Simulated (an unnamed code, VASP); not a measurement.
## One calculation of CaO, two programs

```
Ca O
1.0
     2.91743    0.01423    0.01423
     0.01423    2.91743    0.01423
     0.01423    0.01423    2.91743
Ca O
1 1
Direct
  0.00000 0.00000 0.00000
  0.50000 0.50000 0.50000
```

Change from the starting cell: shear_111 strain +1.5%.

Alike in both runs: task single point; functional r2SCAN; k mesh 8 × 8 × 8; no spin polarisation.

```csv
,VASP,unnamed code
version,VASP 6.6.1,unnamed code
potentials or method,"VASP PAW PBE potentials, release 64 (Ca_sv, O_h)","plane waves, PAW"
plane-wave cutoff (eV),1480,500
occupations,"gaussian, width 0.01 eV",fixed
valence electrons in the cell,16,16
```

```csv
,VASP,unnamed code,unnamed code less VASP
gap on the k mesh at the Fermi level (eV),3.29,3.28,-0.006
pressure (GPa),-0.7,-1.7,-1.01
"traceless stress, the component that is largest in VASP (GPa)",0.06,0.10,+0.047
```

VASP's potentials were made for PBE, not for r2SCAN.
